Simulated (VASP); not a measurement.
Wanted: the native input for a VASP 6.6.1 run.

| Quantity | Value |
| --- | --- |
| Task | single point |
| Functional | RPBE |
| Dispersion | D4 |
| Potentials or basis | VASP PAW PBE potentials, release 64 (Pt, S) |
| Cutoff | 500 eV |
| k mesh | 8 × 8 × 6 |
| Occupations | gaussian, width 0.05 eV |
| Spin | no spin polarisation |
| Dipole correction | no |
| Further INCAR settings | ALGO = Normal; EDIFF = 1e-06; NBANDS = 18 |

The structure of PtS2 lies in POSCAR:

```
PtS2
1.0
    3.5848178882      0.0000000001      0.0000000000
   -1.7924089442      3.1045433591      0.0000000000
    0.0000000000      0.0000000000      4.9224822006
Pt S
1 2
Direct
    0.0000000000      0.0000000000      0.0000000000
    0.3333333333      0.6666666667      0.2477803600
    0.6666666667      0.3333333333      0.7522196400
```

One way to write it, as run:

INCAR

```
SYSTEM = PtS2
  PREC = Accurate
  ENCUT = 500
  EDIFF = 1E-6
  ISMEAR = 0
  SIGMA = 0.05
  LREAL = .False.
  LASPH = .True.
  NELM = 120
  ALGO = Normal
  ISIF = 2
  LWAVE = .False.
  LCHARG = .False.
  GGA = RP
  IVDW = 13
  NBANDS = 18
  GGA_COMPAT = .False.
```

KPOINTS

```
Automatic mesh
0
Gamma
  8 8 6
  0 0 0
```

Potentials or basis: VASP PAW PBE potentials, release 64 (Pt, S).

Command:

```sh
$ cat potpaw_PBE.64/Pt/POTCAR potpaw_PBE.64/S/POTCAR > POTCAR
$ mpirun -np 1 vasp_std > vasp.out
```

It gave:

* Pressure: -4.3 GPa
* Largest force: 0.047 eV/Å
* Band gap on the k mesh: 0.51 eV (least direct gap 0.94 eV)
* Dispersion energy per atom: -0.901 eV

Caveat: the cell stands under tension; the PAW data sets were made with another functional, which shifts forces and pressure a little; spin-orbit coupling is left out, which moves the levels of the heavy elements.

It took 35 s on 1 thread of Intel Xeon 8481C (shared host), peak memory 0.2 GiB.
